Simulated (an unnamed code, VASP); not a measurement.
## InAs in VASP and in the unnamed code

POSCAR

```
InAs
1.0
    0.0650020454      3.0585007089      3.0585007089
    3.0585007089      0.0650020454      3.0585007089
    3.0585007089      3.0585007089      0.0650020454
In As
1 1
Direct
    0.0017717275      0.0017717275      0.0017717275
    0.2482282725      0.2482282725      0.2482282725
```

INCAR.step1

```
SYSTEM = InAs
PREC = Accurate ; ENCUT = 520
ISMEAR = -1 ; SIGMA = 0.02
LREAL = .False. ; LASPH = .True.
NELM = 100 ; NBANDS = 16
GGA = PE ; ALGO = Normal
EDIFF = 1E-4 ; LWAVE = .True.
LCHARG = .False.
```

Contents of INCAR.step2:

```
SYSTEM = InAs
PREC = Accurate ; ENCUT = 520
EDIFF = 1E-6 ; ISMEAR = -1
SIGMA = 0.02 ; LREAL = .False.
LASPH = .True. ; NELM = 100
ALGO = Normal ; ISIF = 2
LWAVE = .False. ; LCHARG = .False.
METAGGA = R2SCAN ; LMIXTAU = .True.
NBANDS = 16 ; ISTART = 1
```

The input KPOINTS:

```
Automatic mesh
0
Gamma
  8 8 8
  0 0 0
```

Input for the unnamed code:

```yaml
crystal:
  lattice:
    - [0.0650020454, 3.0585007089, 3.0585007089]
    - [3.0585007089, 0.0650020454, 3.0585007089]
    - [3.0585007089, 3.0585007089, 0.0650020454]
  atoms:
    - { symbol: In, position: [0.0017717275, 0.0017717275, 0.0017717275] }
    - { symbol: As, position: [0.2482282725, 0.2482282725, 0.2482282725] }
kpoints:
  mp_grid: { grid: [8, 8, 8] }
  band_path:
    path:
      - [0.0, 0.0, 0.0]
      - [-0.5, -0.5, 0.0]
      - [-0.375, -0.375, 0.25]
      - [-0.375, 0.0, 0.375]
      - [0.0, 0.0, 0.5]
      - [-0.5, -0.25, 0.25]
      - [-0.01888, -0.01888, -0.01888]
    npoints: 1
hamiltonian:
  xc: r2scan
scf:
  occupations: { method: fermi_dirac, width: 0.02 }
  n_extra_bands: 4
output:
  forces: true
  stress: true
  eigenvalues: true
```

Change from the starting cell: epitaxial_111 strain -2.0%.

Alike in both runs: task single point; functional r2SCAN; k mesh 8 × 8 × 8; occupations fermi-dirac, width 0.02 eV; no spin polarisation.

|  | VASP | unnamed code |
| --- | --- | --- |
| version | VASP 6.6.1 | unnamed code |
| potentials or method | VASP PAW PBE potentials, release 64 (In_d, As) | plane waves, PAW |
| plane-wave cutoff (eV) | 520 | 500 |
| valence electrons in the cell | 18 | 28 |

|  | VASP | unnamed code | unnamed code less VASP |
| --- | --- | --- | --- |
| pressure (GPa) | 1.7 | 1.7 | 0.00 |
| traceless stress, the component that is largest in VASP (GPa) | -0.87 | -0.87 | +0.006 |

VASP's potentials were made for PBE, not for r2SCAN. VASP's potentials hold 18 valence electrons a cell and the unnamed code's 28, so a difference there can come from the potentials and not from the codes.

Run times:

- unnamed code: 5.6 s of wall time on 2 threads of an AMD EPYC 7R13 (Zen 3), started by `dft run input.yaml --threads 2 --pin off --max-ram 20275MiB --backend cpu --events-out ev --progress --plain --runs-dir out`.

Each run was timed once on a host shared with other jobs, which can slow it. A run may also have computed things that aren't shown. The unnamed code was a development build.
